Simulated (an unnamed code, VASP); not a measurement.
# Two plane-wave programs on BAsH2

```
B As H
1.0
     3.39904    0.00000    0.00000
    -1.69952    2.94365    0.00000
     0.00000    0.00000   32.00000
B As H
1 1 2
Cartesian
  0.0000 1.9624 16.2906
  1.6995 0.9812 15.6940
  0.0000 1.9624 17.4967
  1.6995 0.9812 14.1687
```

Alike in both runs: functional PBE; dispersion D3(BJ); k mesh 9 × 9 × 1; occupations gaussian, width 0.1 eV; no spin polarisation.

The unnamed code relaxed the structure, and its values are those at the end. VASP's run is a single point on that final structure, the one shown.

|  | VASP | unnamed code |
| --- | --- | --- |
| version | VASP 6.6.1 | unnamed code |
| potentials or method | VASP PAW PBE potentials, release 64 (B, As, H) | scalar-relativistic, plane waves, PAW |
| plane-wave cutoff (eV) | 420 | 420 |
| valence electrons in the cell | 10 | 20 |

```tsv
	VASP	unnamed code	unnamed code less VASP
gap on the k mesh at the Fermi level (eV)	3.40	3.41	+0.007
least direct gap on the mesh (eV)	3.63	3.64	+0.003
rms of the force components (eV/Å)	0.031	0.001	-0.0293
```

VASP's potentials hold 10 valence electrons a cell and the unnamed code's 20, so a difference there can come from the potentials and not from the codes.

How long it took:

|  | unnamed code | VASP |
| --- | --- | --- |
| wall time | 85 s | not given |
| run on | 1 thread | 1 core |
| processor | Arm Neoverse N1 | Intel Xeon 8259CL |
| launch command | `dft run input.yaml --threads 1 --pin off --max-ram 3072MiB --backend cpu --events-out ev --progress --plain --runs-dir out` | `mpirun -np 1 vasp_std > vasp.out` |

Each run was timed once on a host shared with other jobs, which can slow it. The unnamed code's time covers its whole relaxation, of 6 steps. The unnamed code was a development build.
